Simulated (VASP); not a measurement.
# GaN (P6_3mc) in VASP: a series of runs, part 2 of 2

VASP 6.6.1. The steps go on from the part before.

## (3) Single point, LDA

This run uses another cell than the first one, of 11.10 Å³/atom.

INCAR

```
PREC = Accurate ; ENCUT = 520
EDIFF = 1E-7 ; ISMEAR = -1
SIGMA = 0.05 ; LREAL = False
LASPH = True ; NELM = 60
ALGO = Normal ; ISIF = 2
LWAVE = False ; LCHARG = True
LELF = True ; LVHAR = True
NBANDS = 46
```

KPOINTS

```
Automatic mesh
0
Gamma
  10 10 3
```

POSCAR

```
GaN
1.0
    3.1681333064      0.0000000000      0.0000000000
   -1.5840666532      2.7436839260      0.0000000000
    0.0000000000      0.0000000000     10.2168655440
Ga N
4 4
Direct
    0.0000000000      0.0000000000      0.7858680000
    0.6666666667      0.3333333333      0.0373490000
    0.3333333333      0.6666666667      0.5373490000
    0.0000000000      0.0000000000      0.2858680000
    0.0000000000      0.0000000000      0.0930380000
    0.6666666667      0.3333333333      0.3437450000
    0.0000000000      0.0000000000      0.5930380000
    0.3333333333      0.6666666667      0.8437450000
```

Potentials or basis: VASP PAW LDA potentials, release 64 (Ga_d, N).

Command:

```console
$ cat potpaw_LDA.64/Ga_d/POTCAR potpaw_LDA.64/N/POTCAR > POTCAR
$ mpirun -np 1 vasp_std > vasp.out
```

Wall time 84 s (1 thread of AMD EPYC 9R45 (Zen 5), shared host); peak memory 0.19 GiB.

The run converged. Its results:

```yaml
Free_energy: -53.4159 eV
Pressure: -3.4 GPa
Largest_force: 0.387 eV/Å
Band_gap_on_the_k_mesh: 1.14 eV
```

Forces in eV/Å, atoms in the order of the input:
```
Ga   0.000  0.000  0.000
Ga   0.000  0.000 -0.207
Ga   0.000  0.000 -0.207
Ga   0.000  0.000  0.000
N    0.000  0.000 -0.180
N    0.000  0.000  0.387
N    0.000  0.000 -0.180
N    0.000  0.000  0.387
```

Stress tensor (GPa, compression positive):
```
-5.82  0.00  0.00
 0.00 -5.82  0.00
 0.00  0.00  1.46
```

Levels at points of the mesh, in eV from the valence-band top:
```csv
k point,band 33,band 34,band 35,band 36,band 37,band 38,band 39,band 40
"(0.00, 0.00, 0.00)",-0.59,-0.56,-0.56,0.00,1.14,3.59,3.70,3.79
"(0.50, 0.00, 0.00)",-2.27,-2.05,-1.58,-0.82,1.94,2.46,4.76,4.81
```

Caveat: the stress differs along the axes, from -6 to 1 GPa.

## (4) Single point, LDA

This run uses another cell than the first one, of 11.33 Å³/atom.

INCAR

```
SYSTEM = GaN
ALGO     = Normal         ! electronic algorithm
EDIFF    = 1E-7           ! SCF threshold, eV
ENCUT    = 520            ! plane-wave cutoff, eV
ISIF     = 2              ! what is computed and relaxed
ISMEAR   = -1             ! smearing method
LASPH    = .True.         ! aspherical terms in the spheres
LCHARG   = .True.         ! write CHGCAR
LELF     = .True.         ! ELF
LREAL    = .False.        ! projectors in reciprocal space
LVHAR    = .True.       
LWAVE    = .False.        ! write WAVECAR
NBANDS   = 46             ! bands
NELM     = 80             ! most SCF steps
PREC     = Accurate       ! precision mode
SIGMA    = 0.05           ! smearing width, eV
```

KPOINTS

```
k-points
0
Gamma
  10 10 3
  0 0 0
```

POSCAR, as its differences from that of step 3:

```diff
@@ -2,5 +2,5 @@
 1.0
-    3.1681333064      0.0000000000      0.0000000000
-   -1.5840666532      2.7436839260      0.0000000000
-    0.0000000000      0.0000000000     10.2168655440
+    3.1899831921      0.0000000000      0.0000000000
+   -1.5949915960      2.7626064820      0.0000000000
+    0.0000000000      0.0000000000     10.2873289123
 Ga N
```

Potentials or basis: VASP PAW LDA potentials, release 64 (Ga_d, N).

Command:

```console
$ cat potpaw_LDA.64/Ga_d/POTCAR potpaw_LDA.64/N/POTCAR > POTCAR
$ mpirun -np 1 vasp_std > vasp.out
```

OUTCAR:

```text
SYSTEM = GaN
   EDIFF = 1E-7
   ENCUT = 520
   ISIF = 2
   ISMEAR = -1
   LASPH = .True.
   LREAL = .False.
   NELM = 80
   PREC = Accurate

 ion  position               nearest neighbor table
   1  0.000  0.000  0.786-   8 1.94   8 1.94   8 1.94   7 1.98
   2  0.667  0.333  0.037-   5 1.93   5 1.93   5 1.93
   3  0.333  0.667  0.537-   7 1.93   7 1.93   7 1.93
   4  0.000  0.000  0.286-   6 1.94   6 1.94   6 1.94   5 1.98
   5  0.000  0.000  0.093-   2 1.93   2 1.93   2 1.93   4 1.98
   6  0.667  0.333  0.344-   4 1.94   4 1.94   4 1.94
   7  0.000  0.000  0.593-   3 1.93   3 1.93   3 1.93   1 1.98
   8  0.333  0.667  0.844-   1 1.94   1 1.94   1 1.94

  LATTYP: Found a hexagonal cell.
 ALAT       =     3.1899831921
 C/A-ratio  =     3.2248849893

  Lattice vectors:

 A1 = (   3.1899831921,   0.0000000000,   0.0000000000)
 A2 = (  -1.5949915960,   2.7626064820,   0.0000000000)
 A3 = (   0.0000000000,   0.0000000000,  10.2873289123)

Analysis of symmetry for initial positions (statically):
=====================================================================
[... 194 lines left out ...]
  band No.  band energies     occupation
      1     -10.7795      2.00000
      2     -10.4708      2.00000
      3      -9.6781      2.00000
      4      -9.5961      2.00000
      5      -8.8369      2.00000
      6      -8.8369      2.00000
[... 1165 lines left out ...]
     45      14.5380      0.00000
     46      15.0351      0.00000

 [... further k-points ...]

------------------------ aborting loop because EDIFF is reached ----------------------------------------

  FORCE on cell =-STRESS in cart. coord.  units (eV):
  Direction    XX          YY          ZZ          XY          YZ          ZX
  --------------------------------------------------------------------------------------
  -------------------------------------------------------------------------------------
  Total       -5.5910582     -5.5910582     -0.7440947     -0.0000000      0.0000000      0.0000000
  in kB      -98.8085551    -98.8085551    -13.1500906     -0.0000000      0.0000000      0.0000000
  external PRESSURE =     -70.2557336 kB  Pullay stress =       0.0000000 kB

 VOLUME and BASIS-vectors are now :
 -----------------------------------------------------------------------------
  energy-cutoff  :      520.00
  volume of cell :       90.66
      direct lattice vectors                 reciprocal lattice vectors
     3.189983192  0.000000000  0.000000000     0.313481276  0.180988499  0.000000000
    -1.594991596  2.762606482  0.000000000     0.000000000  0.361976998  0.000000000
     0.000000000  0.000000000 10.287328912     0.000000000  0.000000000  0.097206963

 POSITION                                       TOTAL-FORCE (eV/Angst)
 -----------------------------------------------------------------------------------
      0.00000      0.00000      8.08448        -0.000000      0.000000      0.017634
      1.59499      0.92087      0.38422        -0.000000     -0.000000     -0.070382
     -0.00000      1.84174      5.52789         0.000000      0.000000     -0.070382
      0.00000      0.00000      2.94082         0.000000      0.000000      0.017634
      0.00000      0.00000      0.95711         0.000000      0.000000     -0.196153
      1.59499      0.92087      3.53622        -0.000000      0.000000      0.248901
      0.00000      0.00000      6.10078        -0.000000      0.000000     -0.196153
     -0.00000      1.84174      8.67988         0.000000     -0.000000      0.248901
 -----------------------------------------------------------------------------------
    total drift:                                0.000000      0.000000     -0.000186

  FREE ENERGIE OF THE ION-ELECTRON SYSTEM (eV)
  ---------------------------------------------------
  free  energy   TOTEN  =       -53.3566223468 eV

  energy  without entropy=      -53.3566216505  energy(sigma->0) =      -53.35662200
```

OSZICAR:

```text
N       E                     dE             d eps       ncg     rms          rms(c)
DAV:   1     0.802254135427E+03    0.80225E+03   -0.32552E+04  2822   0.293E+03
DAV:   2     0.100091778957E+03   -0.70216E+03   -0.66682E+03  2632   0.728E+02
DAV:   3    -0.495581505896E+02   -0.14965E+03   -0.14426E+03  3000   0.220E+02
DAV:   4    -0.612538423004E+02   -0.11696E+02   -0.11565E+02  3240   0.633E+01
DAV:   5    -0.616176943177E+02   -0.36385E+00   -0.36316E+00  3234   0.114E+01    0.151E+01
DAV:   6    -0.533225370768E+02    0.82952E+01   -0.26526E+01  4910   0.642E+01    0.422E+00
DAV:   7    -0.534976994058E+02   -0.17516E+00   -0.38221E+00  2850   0.102E+01    0.364E+00
DAV:   8    -0.533808516337E+02    0.11685E+00   -0.43973E-01  4058   0.818E+00    0.101E+00
DAV:   9    -0.533557253458E+02    0.25126E-01   -0.12272E-01  3904   0.392E+00    0.434E-01
DAV:  10    -0.533570242303E+02   -0.12989E-02   -0.14566E-02  2920   0.896E-01    0.281E-01
DAV:  11    -0.533566347318E+02    0.38950E-03   -0.16494E-03  3732   0.669E-01    0.108E-01
DAV:  12    -0.533566206972E+02    0.14035E-04   -0.53294E-04  3540   0.152E-01    0.267E-02
DAV:  13    -0.533566267544E+02   -0.60572E-05   -0.82023E-05  4302   0.915E-02    0.334E-02
DAV:  14    -0.533566243195E+02    0.24349E-05   -0.29750E-05  3584   0.628E-02    0.166E-02
DAV:  15    -0.533566233184E+02    0.10011E-05   -0.27800E-06  3990   0.171E-02    0.105E-02
DAV:  16    -0.533566223494E+02    0.96904E-06   -0.28446E-06  3546   0.135E-02    0.357E-03
DAV:  17    -0.533566223468E+02    0.25630E-08   -0.75452E-07  3192   0.539E-03
   1 F= -.53356622E+02 E0= -.53356622E+02  d E =-.696270E-06
```

stdout:

```text
POSCAR found type information on POSCAR GaN
 POSCAR found :  2 types and       8 ions
 scaLAPACK will be used
 LDA part: xc-table for (Slater(with rela. corr.)+CA(PZ))
 , standard interpolation
 POSCAR, INCAR and KPOINTS ok, starting setup
 FFT: planning ... GRIDC
 FFT: planning ... GRID_SOFT
 FFT: planning ... GRID
 WAVECAR not read
 entering main loop
```

It took 84 s on 1 thread of AMD EPYC 9R45 (Zen 5), shared host; peak memory 0.19 GiB.

Results:

```yaml
Free_energy: -53.3566 eV
Pressure: -7.0 GPa
Largest_force: 0.249 eV/Å
Band_gap_on_the_k_mesh: 0.99 eV
```

Forces in eV/Å, atoms in the order of the input:
```
Ga   0.000  0.000  0.018
Ga   0.000  0.000 -0.070
Ga   0.000  0.000 -0.070
Ga   0.000  0.000  0.018
N    0.000  0.000 -0.196
N    0.000  0.000  0.249
N    0.000  0.000 -0.196
N    0.000  0.000  0.249
```

Caveat: the stress differs along the axes, from -10 to -1 GPa.

## (5) Overview

```csv
cell,gap on the mesh (eV),pressure (GPa),largest force (eV/Å)
"a = 3.146, b = 3.146, c = 10.145 Å, angles 90.0, 90.0, 120.0°, 8 atoms",1.30,0.7,0.54
"a = 3.168, b = 3.168, c = 10.217 Å, angles 90.0, 90.0, 120.0°, 8 atoms",1.14,-3.4,0.39
"a = 3.190, b = 3.190, c = 10.287 Å, angles 90.0, 90.0, 120.0°, 8 atoms",0.99,-7.0,0.25
```

Alike in all rows: task single point; level LDA; potentials or basis VASP PAW LDA potentials, release 64 (Ga_d, N); no spin polarisation; k mesh 10 × 10 × 3; cutoff (eV) 520; smearing fermi-dirac 0.05 eV.

Caveats: the stress differs along the axes, from -1 to 5 GPa (at least some runs); the stress differs along the axes, from -6 to 1 GPa (at least some runs); the stress differs along the axes, from -10 to -1 GPa (at least some runs).

Absolute energies hang on the potentials; compare differences alone.
